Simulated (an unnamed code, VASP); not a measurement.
# Cu in VASP and in the unnamed code

INCAR

```
SYSTEM = Cu
PREC     = Accurate       ! precision mode
ENCUT    = 600            ! plane-wave cutoff, eV
EDIFF    = 1E-7           ! SCF threshold, eV
ISMEAR   = 0              ! smearing method
SIGMA    = 0.1            ! smearing width, eV
LREAL    = .FALSE.        ! projectors in reciprocal space
LASPH    = .TRUE.         ! aspherical terms in the spheres
NELM     = 120            ! most SCF steps
ALGO     = Normal         ! electronic algorithm
ISIF     = 3              ! what is computed and relaxed
LWAVE    = .FALSE.        ! write WAVECAR
LCHARG   = .FALSE.        ! write CHGCAR
GGA      = PE             ! functional
IVDW     = 12             ! dispersion correction
IBRION   = 2              ! ionic algorithm
NSW      = 80             ! ionic steps
EDIFFG   = -0.05          ! ionic threshold
GGA_COMPAT= .FALSE.      
NELMIN   = 4
```

The input KPOINTS:

```
regular mesh
0
G
  8 8 8
  0 0 0
```

File POSCAR:

```
Cu
1.0
    0.0000000000      2.2973153324      2.2973153324
    2.2973153324      0.0000000000      2.2973153324
    2.2973153324      2.2973153324      0.0000000000
Cu
1
Direct
    0.0000000000      0.0000000000      0.0000000000
```

Input for the unnamed code:

```yaml
crystal:
  lattice:
    - [0.0, 2.2973153324, 2.2973153324]
    - [2.2973153324, 0.0, 2.2973153324]
    - [2.2973153324, 2.2973153324, 0.0]
  atoms:
    - { symbol: Cu, position: [0.0, 0.0, 0.0] }
basis:
  ecutwfc: 420
kpoints:
  mp_grid: { grid: [8, 8, 8] }
hamiltonian:
  xc: pbe
  dispersion: d3bj
scf:
  occupations: { method: gaussian, width: 0.1 }
output:
  forces: true
  stress: true
  eigenvalues: true
relax:
  adjacent_minimum: "off"
  f_tol: 0.05
  max_steps: 60
  cell: { stress_tol: 0.5 }
```

Alike in both runs: task relaxation of cell and atoms; functional PBE; dispersion D3(BJ); k mesh 8 × 8 × 8; occupations gaussian, width 0.1 eV; no spin polarisation.

|  | VASP | unnamed code |
| --- | --- | --- |
| version | VASP 6.6.1 | unnamed code |
| potentials or method | VASP PAW PBE potentials, release 64 (Cu), cutoff 600 eV | scalar-relativistic, plane waves, PAW |
| valence electrons in the cell | 11 | 19 |

The unnamed code gave:

| Property | Result |
| --- | --- |
| gap on the k mesh at the Fermi level, each at its own relaxed structure (eV) | none |
| relaxed volume (Å³/atom) | 11.38 |
| relaxed length of the cell vector where the two differ most in proportion (Å) | 2.525 |

Question: Estimate VASP's values.

Answer: gap on the k mesh at the Fermi level, each at its own relaxed structure (eV): none; relaxed volume (Å³/atom): 11.39; relaxed length of the cell vector where the two differ most in proportion (Å): 2.525.

A gap of «none» marks a metal or a gap that the smearing closes. VASP's potentials hold 11 valence electrons a cell and the unnamed code's 19, so a difference there can come from the potentials and not from the codes. The unnamed code's warnings: dispersion switch in reach.

Noted on VASP's run: the volume moved by over 15 %.

How long it took:

|  | VASP | unnamed code |
| --- | --- | --- |
| wall time | not given | 10 s |
| run on | 1 core | 1 thread |
| processor | AMD EPYC 7R13 (Zen 3) | not recorded |
| launch command | `mpirun -np 1 vasp_std > vasp.out` | `dft run input.yaml --threads 1 --pin off --max-ram 1331MiB --backend cpu --events-out ev --progress --plain --runs-dir out` |

Each run was timed once on a shared host, so it is rough. The unnamed code's time covers its whole relaxation, of 8 steps. The unnamed code was a development build.
